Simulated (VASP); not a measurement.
# Ga12O19 (a cell with a defect) in VASP: a series of runs, part 2 of 3

VASP 6.6.1. Earlier steps stand in the parts before.

### Step 3. Single point, PBE

INCAR reads:

```
SYSTEM = Ga12O19
  PREC = Accurate
  ENCUT = 520
  EDIFF = 1E-6
  ISMEAR = -1
  SIGMA = 0.01
  LREAL = Auto
  LASPH = .TRUE.
  NELM = 120
  ALGO = Normal
  ISIF = 2
  LWAVE = .FALSE.
  LCHARG = .TRUE.
  GGA = PE
  LELF = .TRUE.
  LVHAR = .TRUE.
  NELECT = 272.0
  NBANDS = 156
  GGA_COMPAT = .FALSE.
```

KPOINTS reads:

```
regular mesh
0
G
  1 1 1
  0 0 0
```

POSCAR reads:

```
Ga12O19
1.0
    0.0000000000      9.2496621800      0.0000000000
   -1.3977182400      0.0000000000      5.7085775500
    6.2279771500     -1.5416103600      0.0067278600
Ga O
12 19
Direct
    0.1182777026      0.6621479497      0.6745205009
    0.2135280964      0.3322635988      0.2838166952
    0.2924686603      0.2024186187      0.7984140076
    0.0290694290      0.7841209608      0.1323877961
    0.4568057758      0.6806549183      0.7023948048
    0.5452604156      0.3474475548      0.3137236598
    0.6407595855      0.2046343146      0.8731075890
    0.3744752332      0.8068475773      0.1834214462
    0.7780132565      0.6684869742      0.6993704909
    0.8941244394      0.2620291705      0.3121586519
    0.9533584811      0.1607935324      0.7661649904
    0.7149377763      0.8268424885      0.2288294888
    0.1915221008      0.6993598079      0.0114897595
    0.1501294111      0.2477668344      0.9539157066
    0.2695143643      0.4213219730      0.6218684355
    0.0659208554      0.5781848713      0.3416872749
    0.0711629306      0.0976657928      0.2819986679
    0.2867706815      0.8836384828      0.6946034837
    0.5165797783      0.7542978055      0.0271232211
    0.4749054061      0.3050353629      0.9760868327
    0.6078373924      0.4187557356      0.6555440766
    0.3973024196      0.5884006719      0.3670014029
    0.3831674580      0.1246496441      0.2968016800
    0.6154816004      0.8987688655      0.7005543745
    0.8242117439      0.7178912248      0.0227814996
    0.8449674366      0.2590335987      0.9767762211
    0.9466113413      0.4258090890      0.6269146524
    0.7088118083      0.5893407009      0.3776692160
    0.6835294445      0.1442168640      0.1970682473
    0.9722105403      0.8488597072      0.7966176780
    0.8700903849      1.0023162216      0.4640583283
```

Potentials or basis: VASP PAW PBE potentials, release 64 (Ga_d, O).

Launch:

```sh
> cat potpaw_PBE.64/Ga_d/POTCAR potpaw_PBE.64/O/POTCAR > POTCAR
> mpirun -np 1 vasp_gam > vasp.out
```

OUTCAR:

```text
SYSTEM = Ga12O19
   PREC = Accurate
   ENCUT = 520
   EDIFF = 1E-6
   ISMEAR = -1
   LREAL = Auto
   LASPH = .TRUE.
   NELM = 120
   ISIF = 2
   GGA = PE
   NELECT = 272.0

 ion  position               nearest neighbor table
   1  0.118  0.662  0.675-  30 1.94  18 1.99  16 2.01  15 2.02  27 2.03  13 2.06
   2  0.214  0.332  0.284-  17 1.90  23 1.99  14 2.00  16 2.02  15 2.05  22 2.15
   3  0.292  0.202  0.798-  20 1.81  14 1.82  18 1.83  15 1.88
   4  0.029  0.784  0.132-  25 1.86  17 1.86  13 1.87  16 1.98  30 2.21
   5  0.457  0.681  0.702-  24 1.95  19 1.97  18 1.97  22 2.03  21 2.10  15 2.19
   6  0.545  0.347  0.314-  29 1.92  23 1.96  28 1.98  22 2.00  20 2.06  21 2.07
   7  0.641  0.205  0.873-  26 1.85  20 1.86  24 1.86  21 2.06  29 2.13
   8  0.374  0.807  0.183-  13 1.81  19 1.82  23 1.84  22 1.91
   9  0.778  0.668  0.699-  28 1.95  25 1.97  30 1.97  24 2.02  21 2.08  27 2.17
  10  0.894  0.262  0.312-  17 1.93  27 1.97  29 1.97  31 2.03  26 2.09  16 2.39  12 2.92
  11  0.953  0.161  0.766-  26 1.86  30 1.89  31 1.92  14 1.92  27 1.96
  12  0.715  0.827  0.229-  25 1.85  28 1.87  31 1.91  29 1.94  19 1.96  10 2.92
  13  0.192  0.699  0.011-   8 1.81   4 1.87   1 2.06
  14  0.150  0.248  0.954-   3 1.82  11 1.92   2 2.00
  15  0.270  0.421  0.622-   3 1.88   1 2.02   2 2.05   5 2.19
  16  0.066  0.578  0.342-   4 1.98   1 2.01   2 2.02  10 2.39
  17  0.071  0.098  0.282-   4 1.86   2 1.90  10 1.93
  18  0.287  0.884  0.695-   3 1.83   5 1.97   1 1.99
  19  0.517  0.754  0.027-   8 1.82  12 1.96   5 1.97
  20  0.475  0.305  0.976-   3 1.81   7 1.86   6 2.06
  21  0.608  0.419  0.656-   7 2.06   6 2.07   9 2.08   5 2.10
  22  0.397  0.588  0.367-   8 1.91   6 2.00   5 2.03   2 2.15
  23  0.383  0.125  0.297-   8 1.84   6 1.96   2 1.99
  24  0.615  0.899  0.701-   7 1.86   5 1.95   9 2.02
  25  0.824  0.718  0.023-  12 1.85   4 1.86   9 1.97
  26  0.845  0.259  0.977-   7 1.85  11 1.86  10 2.09
  27  0.947  0.426  0.627-  11 1.96  10 1.97   1 2.03   9 2.17
  28  0.709  0.589  0.378-  12 1.87   9 1.95   6 1.98
  29  0.684  0.144  0.197-   6 1.92  12 1.94  10 1.97   7 2.13
  30  0.972  0.849  0.797-  11 1.89   1 1.94   9 1.97   4 2.21
  31  0.870  0.002  0.464-  12 1.91  11 1.92  10 2.03

  LATTYP: Found a triclinic cell.
 ALAT       =     5.8771994966
 B/A-ratio  =     1.6412011407
 C/A-ratio  =     2.7541529852
 COS(alpha) =     0.0064926560
 COS(beta)  =     0.5439765005
 COS(gamma) =     0.7621873503
[... 196 lines left out ...]
   LEPSILON=     F    determine dielectric tensor
   LRPA    =     F    only Hartree local field effects (RPA)
 non-spin polarized calculation
  energy-cutoff  :      520.00
  volume of cell :      328.94
 maximum number of plane-waves:      4413
 NGX is ok and might be reduce to    70

 number of electron     271.9999990 magnetization

 Free energy of the ion-electron system (eV)
  ---------------------------------------------------
  ext. energy  EPLUGINS =         0.00000000
  ---------------------------------------------------
  free energy    TOTEN  =      -168.13001414 eV

  energy without entropy =     -168.13001414  energy(sigma->0) =     -168.13001414

 E-fermi :   4.5485     XC(G=0): -11.5639

 val. band max:        4.2774337537   @ k =   0.0000   0.0000   0.0000
 cond. band min:       5.8980118235   @ k =   0.0000   0.0000   0.0000
 fundamental gap:      1.6205780698
 Fermi energy:         4.5485075648

 k-point     1 :       0.0000    0.0000    0.0000
  band No.  band energies     occupation
      1     -15.1366      2.00000
      2     -14.4371      2.00000
      3     -14.4088      2.00000
      4     -13.9498      2.00000
      5     -13.8433      2.00000
      6     -13.8301      2.00000
[... 140 lines left out ...]
    147      10.9814      0.00000
    148      11.0912      0.00000
 [bands above 148 left out]

------------------------ aborting loop because EDIFF is reached ----------------------------------------

  FORCE on cell =-STRESS in cart. coord.  units (eV):
  Direction    XX          YY          ZZ          XY          YZ          ZX
  --------------------------------------------------------------------------------------
  -------------------------------------------------------------------------------------
  Total       22.9788634     36.9573159     41.4467805     -2.0535684     -0.0578797     -8.3739258
  in kB      111.9240672    180.0094741    201.8764886    -10.0023977     -0.2819170    -40.7872148
  external PRESSURE =     164.6033433 kB  Pullay stress =       0.0000000 kB

 VOLUME and BASIS-vectors are now :
 -----------------------------------------------------------------------------
  energy-cutoff  :      520.00
  volume of cell :      328.94
      direct lattice vectors                 reciprocal lattice vectors
     0.000000000  9.249662180  0.000000000     0.026753887  0.108112056  0.006550563
    -1.397718240  0.000000000  5.708577550    -0.000189185  0.000000000  0.175128666
     6.227977150 -1.541610360  0.006727860     0.160523321  0.000000000  0.039303377

 POSITION                                       TOTAL-FORCE (eV/Angst)
 -----------------------------------------------------------------------------------
      3.27540      0.05418      3.78446        -0.002973     -0.010878      0.016586
      1.30319      1.53753      1.89866        -0.017342      0.003718      0.002934
      4.68958      1.47439      1.16089         0.001694      0.003664     -0.008684
     -0.27147      0.06479      4.47711         0.007169     -0.007963     -0.002047
      3.42314      3.14248      3.89030         0.014599     -0.005688     -0.007523
      1.46823      4.55984      1.98554         0.000507      0.006559     -0.012453
[... 23 lines left out ...]
      3.77485      7.76455      4.85114         0.013491      0.004296      0.010717
      2.88691      7.33264      0.01634         0.029823      0.003627     -0.023266
 -----------------------------------------------------------------------------------
    total drift:                               -0.008753      0.002542     -0.004655

  FREE ENERGIE OF THE ION-ELECTRON SYSTEM (eV)
  ---------------------------------------------------
  free  energy   TOTEN  =      -168.1300141444 eV

  energy  without entropy=     -168.1300141444  energy(sigma->0) =     -168.13001414
```

OSZICAR:

```text
N       E                     dE             d eps       ncg     rms          rms(c)
DAV:   1     0.701935125693E+04    0.70194E+04   -0.11171E+05   376   0.363E+03
DAV:   2     0.191223627859E+04   -0.51071E+04   -0.47824E+04   320   0.112E+03
DAV:   3     0.100259209902E+03   -0.18120E+04   -0.17146E+04   408   0.394E+02
[... 11 lines left out ...]
DAV:  15    -0.168130003100E+03   -0.34617E-04   -0.83945E-04   488   0.164E-01    0.186E-02
DAV:  16    -0.168130015136E+03   -0.12035E-04   -0.18404E-04   392   0.118E-01    0.163E-02
DAV:  17    -0.168130014314E+03    0.82173E-06   -0.40479E-05   416   0.589E-02    0.933E-03
DAV:  18    -0.168130014287E+03    0.27576E-07   -0.17270E-05   440   0.330E-02    0.435E-03
DAV:  19    -0.168130014144E+03    0.14211E-06   -0.33464E-06   272   0.231E-02
   1 F= -.16813001E+03 E0= -.16813001E+03  d E =-.949020E-12
```

It took 4.1 min on 1 thread of Intel Xeon 8481C, shared host; peak memory 0.36 GiB.

What came out:

```yaml
Free_energy: -168.1300 eV
Largest_force: 0.071 eV/Å
```

Forces in eV/Å, atoms in the order of the input:
```
Ga  -0.003 -0.011  0.017
Ga  -0.017  0.004  0.003
Ga   0.002  0.004 -0.009
Ga   0.007 -0.008 -0.002
Ga   0.015 -0.006 -0.008
Ga   0.001  0.007 -0.012
Ga  -0.018  0.002  0.007
Ga   0.001 -0.006  0.004
Ga   0.005  0.011  0.001
Ga  -0.041  0.014  0.056
Ga   0.004 -0.002  0.005
Ga   0.002 -0.008 -0.016
O   -0.002  0.018 -0.014
O    0.010 -0.001  0.006
O    0.000  0.022 -0.004
O   -0.002 -0.023  0.002
O    0.010  0.010 -0.014
O   -0.013 -0.002  0.011
O   -0.007  0.009 -0.001
O    0.006 -0.015  0.012
O    0.009 -0.006 -0.030
O   -0.001 -0.009  0.015
O    0.012  0.003 -0.022
O   -0.022  0.005  0.014
O   -0.009 -0.018 -0.009
O    0.019  0.009  0.015
O    0.017 -0.009  0.012
O   -0.012  0.016 -0.016
O   -0.015 -0.016 -0.010
O    0.013  0.004  0.011
O    0.030  0.004 -0.023
```

Levels at points of the mesh, in eV from the Fermi level:
```tsv
k point	band 134	band 135	band 136	band 137	band 138	band 139
(0.00, 0.00, 0.00)	-0.64	-0.59	-0.27	1.35	4.38	4.58
```

Caveat: the k points lie up to 1.10 Å⁻¹ apart, too coarse for converged energies, forces and pressures; the cell carries a net charge on a neutralising background, which shifts energy and pressure; the cell is charged against a uniform background, so pressure and absolute levels hang on convention.

### Step 4. Single point, PBE0

POSCAR reads:

```
Ga12O19
1.0
    0.0000000000      9.2496621800      0.0000000000
   -1.3977182400      0.0000000000      5.7085775500
    6.2279771500     -1.5416103600      0.0067278600
Ga O
12 19
Direct
    0.0868215700      0.7341477700      0.6674062800
    0.2285832700      0.3414971200      0.2943934500
    0.3105379300      0.2082199000      0.8050054900
    0.0233488200      0.8212083500      0.1940955200
    0.4463646900      0.6768431400      0.6941568500
    0.5579015500      0.3418004200      0.3198175200
    0.6449933000      0.2073436400      0.8406232200
    0.3606682200      0.8080827400      0.1731520300
    0.7773207500      0.6700099300      0.7193969100
    0.9055606100      0.3156112200      0.3091694600
    0.9747226600      0.1824807400      0.7839689000
    0.6964562900      0.8161180300      0.2146883800
    0.1703900900      0.7326500000      0.0303555200
    0.1708614900      0.2713894700      0.9606702600
    0.2955325500      0.4152889600      0.6262667400
    0.0695670500      0.5690986000      0.3546629400
    0.0645062000      0.1375325000      0.2415785600
    0.2854223600      0.8860069500      0.7076451700
    0.5063607000      0.7452071700      0.0209849100
    0.5003916900      0.2790142300      0.9928747200
    0.6104830000      0.4246496300      0.6539530600
    0.3993402800      0.5878281600      0.3580613500
    0.3948001100      0.1226326200      0.3031641800
    0.6116408000      0.8936126700      0.7055011900
    0.8240292200      0.7153282100      0.0469425500
    0.8399131000      0.2735431500      0.9773488800
    0.9362726300      0.4368120000      0.6356736600
    0.7161920800      0.6004768400      0.3874336600
    0.7194109700      0.1366438600      0.2885903000
    0.9466487900      0.8781450800      0.8268967000
    0.9867227800      0.9638312700      0.5030764000
```

INCAR.step1 reads:

```
SYSTEM = Ga12O19
PREC     = Accurate       ! precision mode
ENCUT    = 520            ! plane-wave cutoff, eV
EDIFF    = 1E-5           ! SCF threshold, eV
ISMEAR   = -1             ! smearing method
SIGMA    = 0.01           ! smearing width, eV
LREAL    = Auto         
LASPH    = .TRUE.         ! aspherical terms in the spheres
NELM     = 120            ! most SCF steps
ALGO     = Normal         ! electronic algorithm
ISIF     = 2              ! what is computed and relaxed
LWAVE    = .TRUE.         ! write WAVECAR
LCHARG   = .FALSE.        ! write CHGCAR
NBANDS   = 156            ! bands
GGA      = PE             ! functional
NELECT   = 272.0        
GGA_COMPAT= .FALSE.
```

INCAR.step2 reads:

```
SYSTEM = Ga12O19
PREC     = Accurate       ! precision mode
ENCUT    = 520            ! plane-wave cutoff, eV
EDIFF    = 1E-6           ! SCF threshold, eV
ISMEAR   = -1             ! smearing method
SIGMA    = 0.01           ! smearing width, eV
LREAL    = Auto         
LASPH    = .TRUE.         ! aspherical terms in the spheres
NELM     = 120            ! most SCF steps
ALGO     = Normal         ! electronic algorithm
ISIF     = 2              ! what is computed and relaxed
LWAVE    = .FALSE.        ! write WAVECAR
LCHARG   = .FALSE.        ! write CHGCAR
GGA      = PE             ! functional
LHFCALC  = .TRUE.         ! exact exchange
AEXX     = 0.25           ! exact-exchange fraction
PRECFOCK = Fast         
NBANDS   = 156            ! bands
ISTART   = 1            
NELECT   = 272.0        
GGA_COMPAT= .FALSE.
```

KPOINTS reads:

```
Automatic mesh
0
G
  1 1 1
  0 0 0
```

Launch:

```sh
> cat potpaw_PBE.64/Ga_d/POTCAR potpaw_PBE.64/O/POTCAR > POTCAR
> cp INCAR.step1 INCAR
> mpirun -np 1 vasp_gam > vasp.out
> cp INCAR.step2 INCAR
> mpirun -np 1 vasp_gam > vasp.out
```

It took 9.3 min on 1 thread of Oxide Virtual Turin-like, shared host; peak memory 0.41 GiB.

It converged, with:

| Quantity | Value |
| --- | --- |
| Free energy | -232.7674 eV |
| Largest force | 0.369 eV/Å |

Forces in eV/Å, atoms in the order of the input:
```
Ga  -0.066 -0.188  0.151
Ga   0.003 -0.166 -0.069
Ga   0.067 -0.106  0.065
Ga  -0.098 -0.042  0.054
Ga  -0.024 -0.055  0.011
Ga   0.014  0.037 -0.003
Ga   0.008  0.050  0.032
Ga  -0.037 -0.054 -0.037
Ga   0.065  0.119  0.081
Ga  -0.003  0.164 -0.086
Ga   0.115  0.028 -0.094
Ga  -0.110  0.158 -0.117
O    0.177  0.173  0.160
O   -0.138  0.145 -0.105
O    0.150  0.151 -0.086
O    0.050 -0.025  0.019
O    0.142 -0.082  0.033
O    0.055 -0.002  0.073
O    0.125 -0.088  0.093
O   -0.111  0.047 -0.107
O    0.089  0.024 -0.002
O   -0.088  0.002 -0.021
O   -0.174  0.036 -0.043
O    0.180 -0.034  0.059
O    0.096 -0.108  0.169
O   -0.097 -0.179 -0.087
O   -0.057  0.024 -0.098
O   -0.121 -0.126  0.086
O   -0.012 -0.040 -0.060
O   -0.354  0.068 -0.080
O    0.153  0.072  0.011
```

Levels at points of the mesh, in eV from the Fermi level:
```csv
k point,band 133,band 134,band 135,band 136,band 137,band 138,band 139,band 140
"(0.00, 0.00, 0.00)",-1.59,-1.59,-1.31,-0.29,3.02,6.11,6.36,6.72
```

Caveat: the k points lie up to 1.10 Å⁻¹ apart, too coarse for converged energies, forces and pressures; the cell carries a net charge on a neutralising background, which shifts energy and pressure; the cell is charged against a uniform background, so pressure and absolute levels hang on convention; the PAW data sets were made with another functional, which shifts forces and pressure a little.

### Step 5. Single point, PBE0

POSCAR reads:

```
Ga12O19
1.0
    0.0000000000      9.2496621800      0.0000000000
   -1.3977182400      0.0000000000      5.7085775500
    6.2279771500     -1.5416103600      0.0067278600
Ga O
12 19
Direct
    0.1102549300      0.7502958200      0.6965774500
    0.2258071500      0.3441469300      0.3095032400
    0.2890043500      0.1858704500      0.7800886500
    0.0506694100      0.8515930400      0.2425474400
    0.4587841900      0.6651241700      0.6952420400
    0.5471267400      0.3319574000      0.3065866500
    0.6294795900      0.2056286000      0.8255728700
    0.3632536800      0.8080499400      0.1359327400
    0.7905905600      0.6801180200      0.7250593000
    0.8856425900      0.3502067700      0.3343936600
    0.9748342500      0.2280003600      0.8763533900
    0.7114878400      0.8099478700      0.2103656300
    0.1590800800      0.7533849400      0.0319773300
    0.1796627100      0.2943828300      0.9860883900
    0.2948483500      0.4236174700      0.6313473200
    0.0573046900      0.5865748100      0.3817978800
    0.0317013200      0.1635332100      0.2122791300
    0.3206732200      0.8685546500      0.8120315800
    0.5290278100      0.7074135200      0.0328138100
    0.4873411400      0.2583480400      0.9817898700
    0.6065351200      0.4240428000      0.6419355900
    0.3961130500      0.5938619000      0.3534186400
    0.3884269400      0.1139245200      0.3084367000
    0.6209877700      0.8878618300      0.7122622600
    0.8538826000      0.7647064900      0.0549387200
    0.8124750200      0.3130513000      0.9973834000
    0.9378857200      0.4338223700      0.6670164100
    0.7343889700      0.5910633200      0.3869671700
    0.7170909600      0.1287518200      0.3141125800
    0.9331368700      0.9144111300      0.7268209800
    1.1342273300      1.0098615400      0.5445976000
```

INCAR.step1 reads:

```
ALGO = Normal ; EDIFF = 1E-5
ENCUT = 520 ; GGA = PE
GGA_COMPAT = F ; ISIF = 2
ISMEAR = -1 ; LASPH = T
LCHARG = F ; LREAL = Auto
LWAVE = T ; NBANDS = 156
NELECT = 272.0 ; NELM = 120
PREC = Accurate ; SIGMA = 0.01
```

INCAR.step2 reads:

```
AEXX = 0.25 ; ALGO = Normal
EDIFF = 1E-6 ; ENCUT = 520
GGA = PE ; GGA_COMPAT = F
ISIF = 2 ; ISMEAR = -1
ISTART = 1 ; LASPH = T
LCHARG = F ; LHFCALC = T
LREAL = Auto ; LWAVE = F
NBANDS = 156 ; NELECT = 272.0
NELM = 120 ; PREC = Accurate
PRECFOCK = Fast ; SIGMA = 0.01
```

KPOINTS reads:

```
k-points
0
Gamma
  1 1 1
```

Launch:

```sh
> cat potpaw_PBE.64/Ga_d/POTCAR potpaw_PBE.64/O/POTCAR > POTCAR
> cp INCAR.step1 INCAR
> mpirun -np 1 vasp_gam > vasp.out
> cp INCAR.step2 INCAR
> mpirun -np 1 vasp_gam > vasp.out
```

Run time: 7.3 min. Hardware: 1 thread of Oxide Virtual Turin-like, shared host; peak memory 0.41 GiB.

It converged, with:

```yaml
Free_energy: -233.7065 eV
Largest_force: 0.250 eV/Å
```

Forces on the atoms (eV/Å):
```
Ga  -0.086  0.000  0.182
Ga  -0.003 -0.033 -0.049
Ga   0.064 -0.184  0.012
Ga  -0.060  0.031  0.070
Ga   0.057 -0.060 -0.007
Ga   0.031 -0.034 -0.068
Ga   0.086  0.052  0.075
Ga  -0.054 -0.022  0.020
Ga  -0.055  0.107  0.089
Ga  -0.042  0.057  0.020
Ga   0.015  0.009 -0.011
Ga  -0.080 -0.022 -0.078
O    0.108  0.106  0.139
O   -0.023 -0.084 -0.137
O   -0.026  0.112 -0.084
O    0.072 -0.012  0.085
O    0.178  0.013  0.043
O   -0.164 -0.058 -0.060
O    0.089 -0.023  0.213
O   -0.058  0.146 -0.027
O    0.092 -0.072  0.021
O    0.001  0.024 -0.110
O   -0.246  0.039  0.010
O    0.150 -0.049  0.017
O    0.079 -0.140  0.025
O   -0.099 -0.014 -0.186
O    0.007 -0.141  0.017
O   -0.135  0.051  0.000
O   -0.125  0.015 -0.032
O    0.190  0.088 -0.038
O    0.038  0.099 -0.150
```

Levels at points of the mesh, in eV from the Fermi level:
| k point | band 134 | band 135 | band 136 | band 137 | band 138 | band 139 |
| --- | --- | --- | --- | --- | --- | --- |
| (0.00, 0.00, 0.00) | -0.83 | -0.75 | -0.32 | 3.90 | 7.06 | 7.24 |

Caveat: the k points lie up to 1.10 Å⁻¹ apart, too coarse for converged energies, forces and pressures; the cell carries a net charge on a neutralising background, which shifts energy and pressure; the cell is charged against a uniform background, so pressure and absolute levels hang on convention; the PAW data sets were made with another functional, which shifts forces and pressure a little.

(Continued in part 3 of 3.)
